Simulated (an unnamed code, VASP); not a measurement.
**One calculation of MoSeS, two programs**

The input INCAR:

```
SYSTEM = MoSeS
ALGO = Normal
DIPOL = 0.5 0.5 0.614
EDIFF = 1E-6
ENCUT = 400
GGA = PS
GGA_COMPAT = .False.
IDIPOL = 3
ISIF = 2
ISMEAR = 0
IVDW = 12
LASPH = .True.
LCHARG = .False.
LDIPOL = .True.
LREAL = .False.
LWAVE = .False.
NBANDS = 20
NELM = 120
NELMDL = -8
PREC = Accurate
SIGMA = 0.04
```

File KPOINTS:

```
k-points
0
Gamma
  12 12 1
  0 0 0
```

File POSCAR:

```
MoSeS
1.0
    3.2740703218      0.0000000000      0.0000000000
   -1.6370351609      2.8354280724      0.0000000000
    0.0000000000      0.0000000000     24.5200000000
S Mo Se
1 1 1
Direct
    0.0000000000      0.0000000000      0.5505638276
    0.3333333333      0.6666666667      0.6111628253
    0.0000000000      0.0000000000      0.6792909336
```

Input for the unnamed code:

```yaml
crystal:
  lattice:
    - [3.2740703218, 0.0, 0.0]
    - [-1.6370351609, 2.8354280724, 0.0]
    - [0.0, 0.0, 24.52]
  atoms:
    - { symbol: S, position: [0.0, 0.0, 0.5505638276] }
    - { symbol: Mo, position: [0.3333333333, 0.6666666667, 0.6111628253] }
    - { symbol: Se, position: [0.0, 0.0, 0.6792909336] }
basis:
  ecutwfc: 420
kpoints:
  mp_grid: { grid: [12, 12, 1] }
hamiltonian:
  xc: pbesol
  dispersion: d3bj
scf:
  occupations: { method: gaussian, width: 0.04 }
  n_extra_bands: 7
  max_iter: 160
output:
  forces: true
  eigenvalues: true
  write_density: true
  write_potential: true
  elf: true
  volumetric_format: npy
efield:
  axis: 3
  dipole_correction: true
```

Alike in both runs: task single point; functional PBEsol; dispersion D3(BJ); k mesh 12 × 12 × 1; occupations gaussian, width 0.04 eV; no spin polarisation.

|  | VASP | unnamed code |
| --- | --- | --- |
| version | VASP 6.6.1 | unnamed code |
| potentials or method | VASP PAW PBE potentials, release 64 (S, Mo_sv, Se), cutoff 400 eV | scalar-relativistic, plane waves, PAW |
| valence electrons in the cell | 26 | 36 |

The unnamed code gave:

| Quantity | Value |
| --- | --- |
| gap on the k mesh at the Fermi level (eV) | 1.20 |
| least direct gap on the mesh (eV) | 1.45 |
| rms of the force components (eV/Å) | 0.093 |

Question: Estimate VASP's values.

Answer: gap on the k mesh at the Fermi level (eV): 1.21; least direct gap on the mesh (eV): 1.45; rms of the force components (eV/Å): 0.088.

VASP's potentials were made for PBE, not for PBEsol. Atom by atom the forces differ by 0.020 eV/Å (rms over components). VASP's potentials hold 26 valence electrons a cell and the unnamed code's 36, so a difference there can come from the potentials and not from the codes. The unnamed code's warnings: xc potential rough in thin density.

How long it took:

- unnamed code: 2.9 s of wall time on 2 threads of an AMD EPYC 9R45 (Zen 5), started by `dft run input.yaml --threads 2 --pin off --max-ram 5120MiB --backend cpu --events-out ev --progress --plain --runs-dir out`.

Each time is that of a single run on a host shared with other jobs, which can slow it. A time includes anything else that the run computed. The unnamed code was a development build.
